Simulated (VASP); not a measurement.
Write the native input for VASP 6.6.1 that does the following.

* Task: single point
* Functional: r2SCAN
* Potentials or basis: VASP PAW PBE potentials, release 64 (Si, C)
* Cutoff: 660 eV
* k mesh: 12 × 12 × 2
* Occupations: gaussian, width 0.02 eV
* Spin: no spin polarisation
* Dipole correction: no
* Further INCAR settings: ALGO = Normal; EDIFF = 1e-06; NBANDS = 36

SiC:

```
Si C
1.0
     1.53924   -2.66604    0.00000
     1.53924    2.66604    0.00000
     0.00000    0.00000   15.10683
Si C
6 6
Direct
  0.16667 0.83333 0.85770
  0.83333 0.16667 0.35770
  0.50000 0.50000 0.52449
  0.50000 0.50000 0.02449
  0.83333 0.16667 0.69122
  0.16667 0.83333 0.19122
  0.50000 0.50000 0.64984
  0.50000 0.50000 0.14984
  0.16667 0.83333 0.98268
  0.83333 0.16667 0.48268
  0.83333 0.16667 0.81621
  0.16667 0.83333 0.31621
```

One way to write it, as run:

POSCAR

```
SiC
1.0
    1.5392383655     -2.6660384511      0.0000000000
    1.5392383655      2.6660384511      0.0000000000
    0.0000000000      0.0000000000     15.1068345094
Si C
6 6
Direct
    0.1666668070      0.8333331930      0.8577045802
    0.8333331930      0.1666668070      0.3577045802
    0.4999996019      0.5000003981      0.5244867871
    0.5000003981      0.4999996019      0.0244867871
    0.8333330118      0.1666669882      0.6912214195
    0.1666669882      0.8333330118      0.1912214195
    0.4999995190      0.5000004810      0.6498407295
    0.5000004810      0.4999995190      0.1498407295
    0.1666669411      0.8333330589      0.9826776942
    0.8333330589      0.1666669411      0.4826776942
    0.8333332438      0.1666667562      0.8162087895
    0.1666667562      0.8333332438      0.3162087895
```

INCAR.step1

```
ALGO = Normal
EDIFF = 1E-5
ENCUT = 660
GGA = PE
GGA_COMPAT = False
ISMEAR = 0
LASPH = True
LCHARG = False
LREAL = False
LWAVE = True
NBANDS = 36
NELM = 120
PREC = Accurate
SIGMA = 0.02
```

INCAR.step2

```
ALGO = Normal
EDIFF = 1E-6
ENCUT = 660
GGA_COMPAT = False
ISIF = 2
ISMEAR = 0
ISTART = 1
LASPH = True
LCHARG = True
LELF = True
LMIXTAU = True
LREAL = False
LVHAR = True
LWAVE = False
METAGGA = R2SCAN
NBANDS = 36
NELM = 120
PREC = Accurate
SIGMA = 0.02
```

KPOINTS

```
k-points
0
Gamma
  12 12 2
```

Potentials or basis: VASP PAW PBE potentials, release 64 (Si, C).

Launch:

```bash
$ cat potpaw_PBE.64/Si/POTCAR potpaw_PBE.64/C/POTCAR > POTCAR
$ cp INCAR.step1 INCAR
$ mpirun -np 1 vasp_std > vasp.out
$ cp INCAR.step2 INCAR
$ mpirun -np 1 vasp_std > vasp.out
```

It gave:

| Property | Result |
| --- | --- |
| Pressure | -0.4 GPa |
| Band gap on the k mesh | 2.40 eV (least direct gap 3.56 eV) |

Caveat: the PAW data sets were made with another functional, which shifts forces and pressure a little.

Run time: 17 min on 1 thread of Oxide Virtual Turin-like Processor, with other jobs on the host, peak memory 0.41 GiB.
